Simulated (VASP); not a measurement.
# Zn2CdSe3 (I-4m2) in VASP: notebook, part 2 of 2

VASP 6.6.1.

## Step 4: Relaxation of cell and atoms, PBE

Input file INCAR:

```
SYSTEM = Zn2CdSe3
  PREC = Accurate
  ENCUT = 600
  EDIFF = 1E-7
  ISMEAR = 0
  SIGMA = 0.1
  LREAL = .FALSE.
  LASPH = .TRUE.
  NELM = 60
  ALGO = Normal
  ISIF = 3
  LWAVE = .FALSE.
  LCHARG = .FALSE.
  GGA = PE
  IBRION = 2
  NSW = 90
  EDIFFG = -0.04
```

Input file KPOINTS:

```
Automatic mesh
0
G
  6 6 6
  0 0 0
```

Input file POSCAR:

```
Zn2CdSe3
1.0
   -2.0113301300      2.0113301300      8.5333510600
    2.0113301300     -2.0113301300      8.5333510600
    2.0113301300      2.0113301300     -8.5333510600
Zn Cd Se
2 1 3
Direct
    0.6666666700      0.6666666700      0.0000000000
    0.3333333300      0.3333333300      0.0000000000
    0.0000000000      0.0000000000      0.0000000000
    0.5833333300      0.0833333300      0.5000000000
    0.2500000000      0.7500000000      0.5000000000
    0.9166666700      0.4166666700      0.5000000000
```

Potentials or basis: VASP PAW PBE potentials, release 64 (Zn, Cd, Se).

Started as:

```console
$ cat potpaw_PBE.64/Zn/POTCAR potpaw_PBE.64/Cd/POTCAR potpaw_PBE.64/Se/POTCAR > POTCAR
$ mpirun -np 1 vasp_std > vasp.out
```

OUTCAR:

```text
SYSTEM = Zn2CdSe3
   PREC = Accurate
   ENCUT = 600
   EDIFF = 1E-7
   ISMEAR = 0
   LREAL = .FALSE.
   LASPH = .TRUE.
   NELM = 60
   ISIF = 3
   GGA = PE
   IBRION = 2
   NSW = 90
   EDIFFG = -0.04

 ion  position               nearest neighbor table
   1  0.667  0.667  0.000-   5 2.46   5 2.46   4 2.46   4 2.46
   2  0.333  0.333  0.000-   5 2.46   5 2.46   6 2.46   6 2.46
   3  0.000  0.000  0.000-   4 2.46   6 2.46   4 2.46   6 2.46
   4  0.583  0.083  0.500-   3 2.46   3 2.46   1 2.46   1 2.46
   5  0.250  0.750  0.500-   2 2.46   1 2.46   2 2.46   1 2.46
   6  0.917  0.417  0.500-   3 2.46   3 2.46   2 2.46   2 2.46

  LATTYP: Found a body centered tetragonal cell.
 ALAT       =     4.0226602600
 C/A-ratio  =     4.2426406947

  Lattice vectors:

 A1 = (  -2.0113301300,   2.0113301300,   8.5333510600)
 A2 = (   2.0113301300,  -2.0113301300,   8.5333510600)
 A3 = (   2.0113301300,   2.0113301300,  -8.5333510600)

Analysis of symmetry for initial positions (statically):
=====================================================================
 Subroutine PRICEL returns:
 Original cell was already a primitive cell.

 Routine SETGRP: Setting up the symmetry group for a
[... 179 lines left out ...]
------------------------ aborting loop because EDIFF is reached ----------------------------------------

  FORCE on cell =-STRESS in cart. coord.  units (eV):
  Direction    XX          YY          ZZ          XY          YZ          ZX
  --------------------------------------------------------------------------------------
  -------------------------------------------------------------------------------------
  Total        7.0933356      7.0933356      7.0123400      0.0000000      0.0000000     -0.0000000
  in kB       82.3028294     82.3028294     81.3630509      0.0000000      0.0000000     -0.0000000
  external PRESSURE =      81.9895699 kB  Pullay stress =       0.0000000 kB
[... 267 lines left out ...]
--------------------------------------- Ionic step        8  -------------------------------------------

 number of electron      53.9999998 magnetization

 Free energy of the ion-electron system (eV)
  ---------------------------------------------------
  ext. energy  EPLUGINS =         0.00000000
  ---------------------------------------------------
  free energy    TOTEN  =       -17.48690614 eV

  energy without entropy =      -17.48690614  energy(sigma->0) =      -17.48690614

 E-fermi :   1.4892     XC(G=0):  -8.9867

 val. band max:        1.0710388286   @ k =   0.0000   0.0000   0.0000
 cond. band min:       1.8884041379   @ k =   0.0000   0.0000   0.0000
 fundamental gap:      0.8173653093
 Fermi energy:         1.4891982367

 k-point     1 :       0.0000    0.0000    0.0000
  band No.  band energies     occupation
      1     -11.7593      2.00000
      2     -11.2211      2.00000
      3     -11.0658      2.00000
      4      -6.7088      2.00000
      5      -6.7088      2.00000
      6      -6.6740      2.00000
[... 829 lines left out ...]
     31       5.4999      0.00000
     32       6.0111      0.00000

 [... further k-points ...]
[... 5 lines left out ...]
  --------------------------------------------------------------------------------------
  -------------------------------------------------------------------------------------
  Total        0.0993189      0.0993189      0.1433578      0.0000000      0.0000000      0.0000000
  in kB        1.0388284      1.0388284      1.4994546      0.0000000      0.0000000      0.0000000
  external PRESSURE =       1.1923704 kB  Pullay stress =       0.0000000 kB
[... 21 lines left out ...]
  FREE ENERGIE OF THE ION-ELECTRON SYSTEM (eV)
  ---------------------------------------------------
  free  energy   TOTEN  =       -17.4869061378 eV

  energy  without entropy=      -17.4869061378  energy(sigma->0) =      -17.48690614

 reached required accuracy - stopping structural energy minimisation
```

It took 38 min on 1 thread of AMD EPYC 9R45 (Zen 5), shared host; peak memory 0.9 GiB.

Results:

```yaml
Free_energy: -17.4869 eV
Relaxed_volume: 25.53 Å³/atom
Relaxed_cell: a = 9.360 Å, b = 9.360 Å, c = 9.360 Å, α = 154.37°, β = 154.37°, γ = 36.56°
Space_group_after_relaxing_to_0.1_Å: I-4m2 (No. 119)
Energy_gained_by_relaxing: 108.8 meV/atom
Ionic_steps: 8
Pressure_after_relaxing: 0.1 GPa
Largest_force_after_relaxing: 0.026 eV/Å
Band_gap_on_the_k_mesh: 0.82 eV
```

Forces in eV/Å, atoms in the order of the input:
```
Zn   0.000  0.000 -0.006
Zn   0.000  0.000  0.006
Cd   0.000  0.000  0.000
Se   0.000  0.000 -0.026
Se   0.000  0.000  0.000
Se   0.000  0.000  0.026
```

Step by step:
```
step  energy change (eV)  largest force (eV/Å)  pressure (GPa)  volume (Å³)
   1              0.0000                1.8558            8.20       138.08
   2             -0.5075                0.4164           -2.48       162.98
   3             -0.5471                0.6601           -0.72       156.88
   4             -0.5954                0.4249           -0.38       155.35
   5             -0.6342                0.3505            0.52       152.15
   6             -0.6490                0.1619           -0.07       153.76
   7             -0.6501                0.1209           -0.26       154.30
   8             -0.6526                0.0256            0.12       153.18
```

Final structure:
```yaml
crystal:
  lattice:
    - [-2.07580, 2.07580, 8.88728]
    - [2.07580, -2.07580, 8.88728]
    - [2.07580, 2.07580, -8.88728]
  atoms:
    - { symbol: Zn, position: [0.67170, 0.67170, 0.00000] }
    - { symbol: Zn, position: [0.32830, 0.32830, 0.00000] }
    - { symbol: Cd, position: [0.00000, 0.00000, 0.00000] }
    - { symbol: Se, position: [0.59396, 0.09396, 0.50000] }
    - { symbol: Se, position: [0.25000, 0.75000, 0.50000] }
    - { symbol: Se, position: [0.90604, 0.40604, 0.50000] }
```

## Step 5: The runs side by side

| task | cell | cutoff (eV) | gap on the mesh (eV) | pressure (GPa) | largest force (eV/Å) |
| --- | --- | --- | --- | --- | --- |
| single point | a = 8.995 Å, angles 154.2, 154.2, 36.9°, 6 atoms, atomic positions A | 520 | 1.15 | 8.2 | 1.86 |
| single point | a = 9.332 Å, angles 154.3, 154.3, 36.7°, 6 atoms, atomic positions B | 520 | 0.83 | 0.2 | - |
| relaxation of cell and atoms | relaxed from a = 8.995 Å, angles 154.2, 154.2, 36.9°, 6 atoms, atomic positions A | 600 | 0.82 | 0.1 | 0.03 |

Alike in all rows: level PBE; potentials or basis VASP PAW PBE potentials, release 64 (Zn, Cd, Se); no spin polarisation; k mesh 6 × 6 × 6; smearing gaussian 0.1 eV.

Caveats: the cell stands under pressure (at least some runs); forces of over 1 eV/Å act on the atoms, so gaps and moduli don't describe the material at rest (at least some runs).

Total energies depend on the potentials used, so only differences within one code and one set of settings carry meaning.
